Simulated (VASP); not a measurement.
Crystal: ZnGeP2.

```xyz
8
Lattice="-2.5953 2.5953 5.1906 2.5953 -2.5953 5.1906 2.5953 2.5953 -5.1906" Properties=species:S:1:pos:R:3 pbc="T T T"
Zn    0.0000    0.0000    0.0000
Zn    0.0000    2.5953    2.5953
P     1.2977    1.2977    1.2977
P     1.2977   -1.2977    3.8930
P     1.2977    1.2977    6.4883
P    -1.2977    1.2977    3.8930
Ge    0.0000    0.0000    5.1906
Ge    2.5953    0.0000    2.5953
```

```yaml
Program: VASP 6.6.1
Task: relaxation of cell and atoms
Functional: PBE
Potentials_or_basis: VASP PAW PBE potentials, release 64 (Zn, P, Ge_d)
Cutoff: 500 eV
k_mesh: 6 × 6 × 6
Occupations: fermi-dirac, width 0.02 eV
Spin: no spin polarisation
```

At the start: pressure 17.0 GPa; volume 17.48 Å³/atom.

Task: How do energy, volume and symmetry change on relaxing?

Result: Over 7 steps the energy falls by 137.8 meV/atom and the volume is 20.48 Å³/atom (+17.2 %); space group I-42d (No. 122, to 0.1 Å) before and after.

Step by step:
| step | energy change (eV) | largest force (eV/Å) | pressure (GPa) | volume (Å³) |
| --- | --- | --- | --- | --- |
| 1 | 0.0000 | 0.0119 | 16.98 | 139.85 |
| 2 | -0.7343 | 0.2910 | -6.05 | 180.80 |
| 3 | -1.0912 | 0.2118 | 0.00 | 163.61 |
| 4 | -1.0985 | 0.1160 | 0.00 | 163.69 |
| 5 | -1.1022 | 0.0153 | 0.01 | 163.81 |
| 6 | -1.1025 | 0.0066 | -0.02 | 163.84 |
| 7 | -1.1025 | 0.0001 | -0.03 | 163.87 |

Final structure:
```
Zn P Ge
1.0
    -2.74922    2.74922    5.42028
     2.74922   -2.74922    5.42028
     2.74922    2.74922   -5.42028
Zn P Ge
2 4 2
Direct
  0.00000 0.00000 0.00000
  0.75000 0.25000 0.50000
  0.37500 0.37884 0.50384
  0.12884 0.62500 0.00384
  0.87500 0.87116 0.49616
  0.62116 0.12500 0.99616
  0.50000 0.50000 0.00000
  0.25000 0.75000 0.50000
```

Caveat: the volume moved by over 15 % at a fixed basis, so the end points are rough.

Timing: the PBE cell relaxation behind this (8 atoms in its input) took 22 min of wall time on one MPI rank of virtual AMD Turin. Launch command: `mpirun -np 1 vasp_std > vasp.out`. The host was shared, so the time is rough.
